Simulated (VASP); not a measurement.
System: N, in a box.

```
N
1.0
    10.50000    0.00000    0.00000
     0.00000   11.00000    0.00000
     0.00000    0.00000   11.50000
N
1
Direct
  0.50000 0.50455 0.50000
```

Base run:

| Quantity | Value |
| --- | --- |
| Program | VASP 6.6.1 |
| Functional | RPBE |
| Potentials or basis | VASP PAW PBE potentials, release 64 (N) |
| Cutoff | 520 eV |
| k mesh | 1 × 1 × 1 |
| Occupations | gaussian, width 0.005 eV |
| Spin | collinear spin, ferromagnetic start |
| Starting moments | [3.1] μB |

Its results: gap between the frontier levels 4.19 eV; net moment 3.00 μB per cell; site moments N +1.95 μB.

Question: The run is repeated on the same cell with these changes: functional from RPBE to PBEsol. What comes out?

Answer: Gap between the frontier levels 4.25 eV; net moment 3.00 μB per cell; site moments N +1.94 μB.

Wall times: PBEsol single point, 1.9 min on one MPI rank of Intel Xeon 8481C; RPBE single point, 3.5 min on one MPI rank of Intel Xeon (Emerald Rapids). Each time covers all that its run computed. The hosts were shared, so the times are rough.
